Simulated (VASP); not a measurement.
# Sc2SnSe5 (Immm) in VASP: single point with PBE

Aim: the single point of Sc2SnSe5 with PBE.

Everything below comes from runs of VASP 6.6.1. Logs are shortened: lines on timing, memory, paths and dates and some standing lists are left out, and cuts for length are marked.

## (1) The cell of the first run

The structure is orthorhombic, space group Immm (No. 71). Conventional cell: a = 3.874 Å, b = 7.041 Å, c = 13.905 Å, α = 90.00°, β = 90.00°, γ = 90.00°. Within 3.5 Å of Sc (site symmetry mm2) lie 7 Se at 2.65 to 2.80 Å. Within 4.5 Å of Sn (site symmetry mmm) lie 10 Se at 3.26 to 3.52 Å and 2 Sn at 3.87 Å and 4 Sc at 4.40 Å. Se (site symmetry mmm) has 2 Sc at 2.65 Å and 8 Se at 3.38 Å and 2 Sn at 3.52 Å within 3.6 Å. Se (site symmetry m) has 3 Sc at 2.76 to 2.80 Å and 2 Sn at 3.26 Å and 8 Se at 3.30 to 3.87 Å within 3.9 Å.

The cell was generated, and may not be a known phase.

## (2) Single point, PBE

INCAR reads:

```
SYSTEM = Sc2SnSe5
PREC = Accurate
ENCUT = 520
EDIFF = 1E-6
ISMEAR = 0
SIGMA = 0.15
LREAL = .False.
LASPH = .True.
NELM = 80
ALGO = Normal
ISIF = 2
LWAVE = .False.
LCHARG = .False.
GGA = PE
NBANDS = 43
```

KPOINTS reads:

```
regular mesh
0
Gamma
  3 3 3
  0 0 0
```

POSCAR reads:

```
Sc2SnSe5
1.0
   -1.9370729639      3.5205176709      6.9524506122
    1.9370729639     -3.5205176709      6.9524506122
    1.9370729639      3.5205176709     -6.9524506122
Sc Sn Se
2 1 5
Direct
    0.6903951828      0.1903951828      0.5000000000
    0.3096048172      0.8096048172      0.5000000000
    0.0000000000      0.0000000000      0.0000000000
    0.5000000000      0.0000000000      0.5000000000
    0.9129478233      0.6471447411      0.2658030822
    0.6186583412      0.3528552589      0.2658030822
    0.3813416588      0.6471447411      0.7341969178
    0.0870521767      0.3528552589      0.7341969178
```

Potentials or basis: VASP PAW PBE potentials, release 64 (Sc_sv, Sn_d, Se).

Started as:

```bash
> cat potpaw_PBE.64/Sc_sv/POTCAR potpaw_PBE.64/Sn_d/POTCAR potpaw_PBE.64/Se/POTCAR > POTCAR
> mpirun -np 1 vasp_std > vasp.out
```

OUTCAR:

```text
SYSTEM = Sc2SnSe5
   PREC = Accurate
   ENCUT = 520
   EDIFF = 1E-6
   ISMEAR = 0
   LREAL = .False.
   LASPH = .True.
   NELM = 80
   ISIF = 2
   GGA = PE

 ion  position               nearest neighbor table
   1  0.690  0.190  0.500-   4 2.65   5 2.76   5 2.76   7 2.76   7 2.76   8 2.80   6 2.80
   2  0.310  0.810  0.500-   4 2.65   8 2.76   8 2.76   6 2.76   6 2.76   5 2.80   7 2.80
   3  0.000  0.000  0.000-   6 3.26   7 3.26   7 3.26   6 3.26   8 3.26   5 3.26   8 3.26   5 3.26

   4  0.500  0.000  0.500-   1 2.65   2 2.65
   5  0.913  0.647  0.266-   1 2.76   1 2.76   2 2.80   3 3.26   3 3.26
   6  0.619  0.353  0.266-   2 2.76   2 2.76   1 2.80   3 3.26   3 3.26
   7  0.381  0.647  0.734-   1 2.76   1 2.76   2 2.80   3 3.26   3 3.26
   8  0.087  0.353  0.734-   2 2.76   2 2.76   1 2.80   3 3.26   3 3.26

  LATTYP: Found a body centered orthorhombic cell.
 ALAT       =     3.8741459278
 B/A-ratio  =     1.8174419531
 C/A-ratio  =     3.5891526761

  Lattice vectors:

 A1 = (  -1.9370729639,   3.5205176709,   6.9524506122)
 A2 = (   1.9370729639,  -3.5205176709,   6.9524506122)
 A3 = (   1.9370729639,   3.5205176709,  -6.9524506122)

Analysis of symmetry for initial positions (statically):
=====================================================================
 Subroutine PRICEL returns:
 Original cell was already a primitive cell.

 Routine SETGRP: Setting up the symmetry group for a
 body centered orthorhombic supercell.

 Subroutine GETGRP returns: Found  8 space group operations
 (whereof  8 operations were pure point group operations)
 out of a pool of  8 trial point group operations.

The static configuration has the point symmetry D_2h.

Analysis of symmetry for dynamics (positions and initial velocities):
=====================================================================
 Subroutine PRICEL returns:
 Original cell was already a primitive cell.

 Routine SETGRP: Setting up the symmetry group for a
 body centered orthorhombic supercell.

 Subroutine GETGRP returns: Found  8 space group operations
 (whereof  8 operations were pure point group operations)
 out of a pool of  8 trial point group operations.

The dynamic configuration has the point symmetry D_2h.

 Subroutine INISYM returns: Found  8 space group operations
 (whereof  8 operations are pure point group operations),
 and found     1 'primitive' translations

----------------------------------------------------------------------------------------

[... 93 lines left out ...]
   ISIF   =      2    stress and relaxation
   ISYM   =      2    0-nonsym 1-usesym 2-fastsym
   POTIM  = 0.5000    time-step for ionic-motion
   TEBEG  =    0.0;   TEEND  =   0.0 temperature during run
   PSTRESS=    0.0 pullay stress
   NELECT =      66.0000    total number of electrons
   NUPDOWN=      -1.0000    fix difference up-down
   EMIN   =  10.00;   EMAX   =-10.00  energy-range for DOS
   EFERMI =   0.00;   METHOD = LEGACY
   ISMEAR =     0;   SIGMA  =   0.15  broadening in eV -4-tet -1-fermi 0-gaus
   EFERMI_NEDOS =   21; number of points for ismear=-14 and -15
   IALGO  =     38    algorithm
   IMIX   =      4    mixing-type and parameters
     AMIX     =   0.40;   BMIX     =  1.00
     AMIX_MAG =   1.60;   BMIX_MAG =  1.00
  volume/ion in A,a.u.               =      23.71       159.98
  Fermi-wavevector in a.u.,A,eV,Ry     =   1.151523  2.176063 18.041401  1.326006
  Thomas-Fermi vector in A             =   2.288180
   LORBIT       =      0    0 simple, 1 ext, 2 COOP (PROOUT), +10 PAW based schemes
   GGA     = PE    functional components
   LHFCALC =     F    Hartree Fock is set to
   AEXX    =    0.0000 exact exchange contribution
   IVDW    =     0    specifies the selected vdW correction
   LEPSILON=     F    determine dielectric tensor
   LRPA    =     F    only Hartree local field effects (RPA)
 non-spin polarized calculation
 Gauss-broadening in eV      SIGMA  =   0.15
  energy-cutoff  :      520.00
  volume of cell :      189.65
 maximum number of plane-waves:      5121
   NGX = 29   NGY = 29   NGZ = 29

 number of electron      65.9999994 magnetization

 Free energy of the ion-electron system (eV)
  ---------------------------------------------------
  ext. energy  EPLUGINS =         0.00000000
  ---------------------------------------------------
  free energy    TOTEN  =       -41.15765692 eV

  energy without entropy =      -41.06893239  energy(sigma->0) =      -41.11329465

 E-fermi :   4.1362     XC(G=0):  -9.8513

 val. band max:        4.1277001461   @ k =   0.3333  -0.3333   0.3333
 cond. band min:       4.1401533963   @ k =  -0.3333  -0.3333   0.3333
 fundamental gap:      0.0124532502
 Fermi energy:         4.1362342616

 k-point     1 :       0.0000    0.0000    0.0000
  band No.  band energies     occupation
      1     -45.2025      2.00000
      2     -45.2014      2.00000
      3     -23.8456      2.00000
      4     -23.8418      2.00000
      5     -23.8385      2.00000
      6     -23.8175      2.00000
[... 357 lines left out ...]
     42       7.5931      0.00000
     43       7.7688      0.00000

------------------------ aborting loop because EDIFF is reached ----------------------------------------

  FORCE on cell =-STRESS in cart. coord.  units (eV):
  Direction    XX          YY          ZZ          XY          YZ          ZX
  --------------------------------------------------------------------------------------
  -------------------------------------------------------------------------------------
  Total       -0.4317603     -0.1419619      0.8721934      0.0000000      0.0000000      0.0000000
  in kB       -3.6475634     -1.1993113      7.3683961      0.0000000      0.0000000      0.0000000
  external PRESSURE =       0.8405071 kB  Pullay stress =       0.0000000 kB

 VOLUME and BASIS-vectors are now :
 -----------------------------------------------------------------------------
  energy-cutoff  :      520.00
  volume of cell :      189.65
      direct lattice vectors                 reciprocal lattice vectors
    -1.937072964  3.520517671  6.952450612     0.000000000  0.142024568  0.071917088
     1.937072964 -3.520517671  6.952450612     0.258121408  0.000000000  0.071917088
     1.937072964  3.520517671 -6.952450612     0.258121408  0.142024568  0.000000000

 POSITION                                       TOTAL-FORCE (eV/Angst)
 -----------------------------------------------------------------------------------
      0.00000      3.52052      2.64743         0.000000     -0.000000      0.001377
      1.93707     -0.00000      4.30502        -0.000000     -0.000000     -0.001377
      0.00000      0.00000      0.00000        -0.000000     -0.000000      0.000000
      0.00000      3.52052      0.00000        -0.000000     -0.000000      0.000000
      0.00000      1.87153      8.99848         0.000000     -0.010204      0.031126
     -0.00000      1.87153      4.90642        -0.000000     -0.010204     -0.031126
      1.93707      1.64899      2.04603         0.000000      0.010204      0.031126
      1.93707      1.64899     -2.04603        -0.000000      0.010204     -0.031126
 -----------------------------------------------------------------------------------
    total drift:                               -0.000000     -0.000000      0.000000

  FREE ENERGIE OF THE ION-ELECTRON SYSTEM (eV)
  ---------------------------------------------------
  free  energy   TOTEN  =       -41.1576569154 eV

  energy  without entropy=      -41.0689323946  energy(sigma->0) =      -41.11329465
```

OSZICAR:

```text
N       E                     dE             d eps       ncg     rms          rms(c)
DAV:   1     0.905771092671E+03    0.90577E+03   -0.28012E+04   688   0.160E+03
DAV:   2     0.100782719836E+03   -0.80499E+03   -0.78700E+03   712   0.539E+02
DAV:   3    -0.347907486561E+02   -0.13557E+03   -0.12969E+03  1035   0.201E+02
DAV:   4    -0.448964764418E+02   -0.10106E+02   -0.97868E+01  1064   0.560E+01
DAV:   5    -0.451818916513E+02   -0.28542E+00   -0.28382E+00  1072   0.112E+01    0.122E+01
DAV:   6    -0.412852987085E+02    0.38966E+01   -0.12526E+01  1088   0.231E+01    0.485E+00
DAV:   7    -0.411638109219E+02    0.12149E+00   -0.82194E-01  1000   0.445E+00    0.261E+00
DAV:   8    -0.411570438707E+02    0.67671E-02   -0.18650E-01  1064   0.208E+00    0.642E-01
DAV:   9    -0.411569933089E+02    0.50562E-04   -0.17893E-02  1048   0.879E-01    0.273E-01
DAV:  10    -0.411576832080E+02   -0.68990E-03   -0.34159E-03  1016   0.413E-01    0.142E-01
DAV:  11    -0.411576197947E+02    0.63413E-04   -0.49953E-04  1080   0.167E-01    0.629E-02
DAV:  12    -0.411576418697E+02   -0.22075E-04   -0.55538E-05   968   0.432E-02    0.244E-02
DAV:  13    -0.411576566128E+02   -0.14743E-04   -0.21730E-05   872   0.264E-02    0.964E-03
DAV:  14    -0.411576569154E+02   -0.30262E-06   -0.20564E-06   701   0.104E-02
   1 F= -.41157657E+02 E0= -.41113295E+02  d E =-.887245E-01
```

It took 3.1 min on 1 thread of AMD EPYC (Zen 3), shared host; peak memory 0.48 GiB.

What came out:

| Item | Value |
| --- | --- |
| Free energy | -41.1577 eV |
| Pressure | 0.1 GPa |
| Largest force | 0.033 eV/Å |
| Band gap on the k mesh | zero (bands 33 and 34 overlap by 0.49 eV) |

Forces on the atoms (eV/Å):
```
Sc   0.000  0.000  0.001
Sc   0.000  0.000 -0.001
Sn   0.000  0.000  0.000
Se   0.000  0.000  0.000
Se   0.000 -0.010  0.031
Se   0.000 -0.010 -0.031
Se   0.000  0.010  0.031
Se   0.000  0.010 -0.031
```

Levels at points of the mesh, in eV from the Fermi level:
```
           k point  band 30  band 31  band 32  band 33  band 34  band 35  band 36  band 37
(0.00, 0.00, 0.00)    -0.70    -0.16    -0.09     0.41     0.47     1.49     1.66     2.12
```

Caveat: the k points lie up to 0.56 Å⁻¹ apart; semilocal functionals underestimate gaps, and a narrow one can read as zero; spin-orbit coupling is left out, which moves the levels of the heavy elements.
